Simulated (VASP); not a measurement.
Write the native input for VASP 6.6.1 that does the following.

```
Task                   : single point
Functional             : PBE
Potentials or basis    : VASP PAW PBE potentials, release 64 (Ge_d, Pb_d, Se)
Cutoff                 : 520 eV
k mesh                 : 4 × 4 × 4
Occupations            : fermi-dirac, width 0.19 eV
Spin                   : no spin polarisation
Dipole correction      : no
Further INCAR settings : ALGO = Normal; EDIFF = 1e-07; NBANDS = 28
```

The structure of GePbSe2 lies in POSCAR:

```
GePbSe2
1.0
    2.0796469279      1.2006847137      6.8689716582
   -2.0796469279      1.2006847137      6.8689716582
    0.0000000000     -2.4013694273      6.8689716582
Ge Pb Se
1 1 2
Direct
    1.0579260490      0.0293447205     -0.0637313883
    0.4983494733      0.5470159073      0.4574399175
    0.2115853372      0.2085824236      0.3268680773
    0.7394706304      0.6410712351      0.8434127175
```

These files were run (other wordings do the same):

INCAR

```
SYSTEM = GePbSe2
PREC = Accurate
ENCUT = 520
EDIFF = 1E-7
ISMEAR = -1
SIGMA = 0.19
LREAL = .False.
LASPH = .True.
NELM = 60
ALGO = Normal
ISIF = 2
LWAVE = .False.
LCHARG = .False.
GGA = PE
NBANDS = 28
```

KPOINTS

```
Automatic mesh
0
Gamma
  4 4 4
  0 0 0
```

Potentials or basis: VASP PAW PBE potentials, release 64 (Ge_d, Pb_d, Se).

Run with:

```console
$ cat potpaw_PBE.64/Ge_d/POTCAR potpaw_PBE.64/Pb_d/POTCAR potpaw_PBE.64/Se/POTCAR > POTCAR
$ mpirun -np 1 vasp_std > vasp.out
```

Results of the run:

```yaml
Pressure: 6.5 GPa
Largest_force: 1.760 eV/Å
Band_gap_on_the_k_mesh: 0.31 eV, direct
```

Caveat: the k points lie up to 0.44 Å⁻¹ apart; spin-orbit coupling is left out, which moves the levels of the heavy elements; forces of over 1 eV/Å act on the atoms, so gaps and moduli don't describe the material at rest.

It took 5.4 min on 1 thread of Intel(R) Xeon(R) Platinum 8488C (Sapphire Rapids), on a shared host, peak memory 0.44 GiB.
